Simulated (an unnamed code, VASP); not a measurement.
**Two plane-wave programs on Re**

The input INCAR:

```
SYSTEM = Re
ALGO = Fast
EDIFF = 1E-7
EDIFFG = -0.01
ENCUT = 600
GGA = PS
IBRION = 2
ISIF = 3
ISMEAR = 0
LASPH = .TRUE.
LCHARG = .FALSE.
LREAL = .FALSE.
LWAVE = .FALSE.
NELM = 100
NSW = 100
PREC = Accurate
SIGMA = 0.1
```

File KPOINTS:

```
k-points
0
G
  21 21 6
  0 0 0
```

POSCAR

```
Re
1.0
    2.7527875737      0.0000000000      0.0000000000
   -1.3763937868      2.3839839700      0.0000000000
    0.0000000000      0.0000000000      8.8756629599
Re
4
Direct
    0.0000000000      0.0000000000      0.0000000000
    0.3333333333      0.6666666667      0.2500000000
    0.0000000000      0.0000000000      0.5000000000
    0.6666666667      0.3333333333      0.7500000000
```

Input for the unnamed code:

```yaml
crystal:
  lattice:
    - [2.7527875737, 0.0, 0.0]
    - [-1.3763937868, 2.38398397, 0.0]
    - [0.0, 0.0, 8.8756629599]
  atoms:
    - { symbol: Re, position: [0.0, 0.0, 0.0] }
    - { symbol: Re, position: [0.3333333333, 0.6666666667, 0.25] }
    - { symbol: Re, position: [0.0, 0.0, 0.5] }
    - { symbol: Re, position: [0.6666666667, 0.3333333333, 0.75] }
basis:
  ecutwfc: 420
kpoints:
  mp_grid: { grid: [21, 21, 6] }
hamiltonian:
  xc: pbesol
scf:
  occupations: { method: gaussian, width: 0.1 }
output:
  forces: true
  stress: true
  eigenvalues: true
relax:
  adjacent_minimum: "off"
  f_tol: 0.01
  max_steps: 80
  cell: { stress_tol: 0.05 }
```

Alike in both runs: task relaxation of cell and atoms; functional PBEsol; k mesh 21 × 21 × 6; occupations gaussian, width 0.1 eV; no spin polarisation.

|  | VASP | unnamed code |
| --- | --- | --- |
| version | VASP 6.6.1 | unnamed code |
| potentials or method | VASP PAW PBE potentials, release 64 (Re) | scalar-relativistic, plane waves, PAW |
| plane-wave cutoff (eV) | 600 | 420 |
| valence electrons in the cell | 28 | 60 |

The unnamed code gave:

```
gap on the k mesh at the Fermi level, each at its own relaxed structure (eV)  : none
relaxed volume (Å³/atom)                                                      : 14.54
relaxed length of the cell vector where the two differ most in proportion (Å) : 2.752
```

Question: What did VASP give for the same quantities?

Answer: gap on the k mesh at the Fermi level, each at its own relaxed structure (eV): none; relaxed volume (Å³/atom): 14.55; relaxed length of the cell vector where the two differ most in proportion (Å): 2.753.

VASP's potentials were made for PBE, not for PBEsol. A gap of «none» marks a metal or a gap that the smearing closes. VASP's potentials hold 28 valence electrons a cell and the unnamed code's 60, so a difference there can come from the potentials and not from the codes.

Spin-orbit coupling is off throughout. Noted on VASP's run: too few bands were computed for a metal, which touches its energy and stress.
